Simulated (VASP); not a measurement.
The system is MnS.

```
Mn S
1.0
     3.09904    0.00000    0.00000
     0.00000    3.09904    0.00000
     0.00000    0.00000    3.09904
Mn S
1 1
Direct
  0.50000 0.50000 0.50000
  0.00000 0.00000 0.00000
```

Base run:

```yaml
Program: VASP 6.6.1
Functional: PBEsol
Dispersion: D3(BJ)
Potentials_or_basis: VASP PAW PBE potentials, release 64 (Mn_pv, S)
Cutoff: 500 eV
k_mesh: 9 × 9 × 9
Occupations: fermi-dirac, width 0.05 eV
Spin: collinear spin, ferromagnetic start
Starting_moments: "[2.8, 0.0] μB"
Hubbard_terms: Mn d U = 3.0 eV
```

Its results: pressure 6.2 GPa; net moment 4.66 μB per cell; site moments Mn +4.36; S +0.07 μB.

Task: The run is repeated on the same cell with these changes: hubbard terms from Mn d U = 3.0 eV to Mn d U = 1.5 eV. What comes out?

Result: Pressure 0.4 GPa; net moment 4.41 μB per cell; site moments Mn +4.15; S +0.03 μB.

Caveats: three body term missing; the PAW data sets were made with another functional, which shifts forces and pressure a little; a cell with one magnetic atom can't hold antiferromagnetic order, which such compounds often take; the cell stands under pressure (at least some runs).

Time and hardware: two timed runs behind this (PBEsol+D3(BJ)+U single point; inputs of 2 atoms) took 28 s of wall time each, on one MPI rank of Intel Xeon (Emerald Rapids) or Intel Xeon 8481C. Launch command: `mpirun -np 1 vasp_std > vasp.out`. The hosts were shared, so the times are rough.
